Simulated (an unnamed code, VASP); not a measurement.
**InSb: VASP beside the unnamed code**

```xyz
2
Lattice="0.0000 3.0735 3.0735 3.0735 0.0000 3.0735 3.0735 3.0735 0.0000" Properties=species:S:1:pos:R:3 pbc="T T T"
In    0.0000    0.0000    0.0000
Sb    3.0735    3.0735    3.0735
```

Alike in both runs: task single point; functional PBEsol; k mesh 6 × 6 × 6; occupations gaussian, width 0.1 eV; no spin polarisation.

|  | VASP | unnamed code |
| --- | --- | --- |
| version | VASP 6.6.1 | unnamed code |
| potentials or method | VASP PAW PBE potentials, release 64 (In_d, Sb), cutoff 500 eV | scalar-relativistic, plane waves, PAW |
| valence electrons in the cell | 18 | 28 |

|  | VASP | unnamed code | unnamed code less VASP |
| --- | --- | --- | --- |
| gap on the k mesh at the Fermi level (eV) | none | none | - |
| pressure (GPa) | -2.7 | -2.7 | -0.02 |

VASP's potentials were made for PBE, not for PBEsol. A gap of «none» marks a metal or a gap that the smearing closes. The functional is the same, so the differences come from potentials, cutoffs and numerics. VASP's potentials hold 18 valence electrons a cell and the unnamed code's 28, so a difference there can come from the potentials and not from the codes.

Spin-orbit coupling is off throughout.

Run times:

- unnamed code: 1.5 s of wall time on 1 thread of an Intel Xeon Platinum 8259CL (Skylake/Cascade Lake), started by `dft run input.yaml --threads 1 --pin off --max-ram 2560MiB --backend cpu --events-out ev --progress --plain --runs-dir out`.

Each time is that of a single run on a shared host, so it is rough. A time includes anything else that the run computed. The unnamed code was a development build. These times show the scale of the cost.
